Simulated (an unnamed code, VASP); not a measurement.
## MoS2 in VASP and in the unnamed code

INCAR

```
ALGO     = Normal         # electronic algorithm
DIPOL    = 0.5 0.5 0.358
EDIFF    = 1E-6           # SCF threshold, eV
ENCUT    = 400            # plane-wave cutoff, eV
GGA      = CA             # functional
GGA_COMPAT= False        
IDIPOL   = 3            
ISIF     = 2              # what is computed and relaxed
ISMEAR   = 0              # smearing method
LASPH    = True           # aspherical terms in the spheres
LCHARG   = True           # write CHGCAR
LDIPOL   = True         
LELF     = True           # ELF
LREAL    = False          # projectors in reciprocal space
LVACPOTAV= True         
LVHAR    = True         
LWAVE    = False          # write WAVECAR
NBANDS   = 20             # bands
NELM     = 120            # most SCF steps
NELMDL   = -8           
PREC     = Accurate       # precision mode
SIGMA    = 0.04           # smearing width, eV
```

File KPOINTS:

```
k-points
0
Gamma
  12 12 1
```

POSCAR

```
MoS2
1.0
    3.1697002403      0.0000000000      0.0000000000
   -1.5848501202      2.7450409305      0.0000000000
    0.0000000000      0.0000000000     25.7000000000
S Mo
2 1
Direct
    0.6666666667      0.3333333333      0.2980930113
    0.6666666667      0.3333333333      0.4176074590
    0.3333333333      0.6666666667      0.3578630136
```

Input for the unnamed code:

```yaml
crystal:
  lattice:
    - [3.1697002403, 0.0, 0.0]
    - [-1.5848501202, 2.7450409305, 0.0]
    - [0.0, 0.0, 25.7]
  atoms:
    - { symbol: S, position: [0.6666666667, 0.3333333333, 0.2980930113] }
    - { symbol: Mo, position: [0.3333333333, 0.6666666667, 0.3578630136] }
    - { symbol: S, position: [0.6666666667, 0.3333333333, 0.417607459] }
basis:
  ecutwfc: 420
kpoints:
  mp_grid: { grid: [12, 12, 1] }
hamiltonian:
  xc: lda
  pseudopotentials: { kind: paw, paw: { folder: soft_1 } }
scf:
  occupations: { method: gaussian, width: 0.04 }
  n_extra_bands: 7
  max_iter: 160
output:
  forces: true
  eigenvalues: true
  write_density: true
  write_potential: true
  elf: true
  volumetric_format: npy
efield:
  axis: 3
  dipole_correction: true
```

Alike in both runs: task single point; functional LDA; k mesh 12 × 12 × 1; occupations gaussian, width 0.04 eV; no spin polarisation.

|  | VASP | unnamed code |
| --- | --- | --- |
| version | VASP 6.6.1 | unnamed code |
| potentials or method | VASP PAW LDA potentials, release 64 (S, Mo_sv), cutoff 400 eV | scalar-relativistic, plane waves, PAW |
| valence electrons in the cell | 26 | 26 |

VASP gave:

| Property | Result |
| --- | --- |
| gap on the k mesh at the Fermi level (eV) | 1.57 |
| least direct gap on the mesh (eV) | 1.68 |
| rms of the force components (eV/Å) | 0.008 |

Question: Which values does the unnamed code return?

Answer: gap on the k mesh at the Fermi level (eV): 1.56; least direct gap on the mesh (eV): 1.67; rms of the force components (eV/Å): 0.004.

The unnamed code warns that its potentials were made for another functional, while VASP's fit it. LDA's correlation is that of Perdew and Zunger in VASP and of Perdew and Wang (1992) in the unnamed code. The unnamed code's warnings: xc potential rough in thin density.

Cost of the runs:

- unnamed code: 6.6 s of wall time on 2 threads of an AMD EPYC 7R43 (Zen 3), started by `dft run input.yaml --threads 2 --pin off --max-ram 5120MiB --backend cpu --events-out ev --progress --plain --runs-dir out`.

Each time is that of a single run on a host shared with other jobs, which can slow it. A run may also have computed things that aren't shown. The unnamed code was a development build. These times show the scale of the cost.
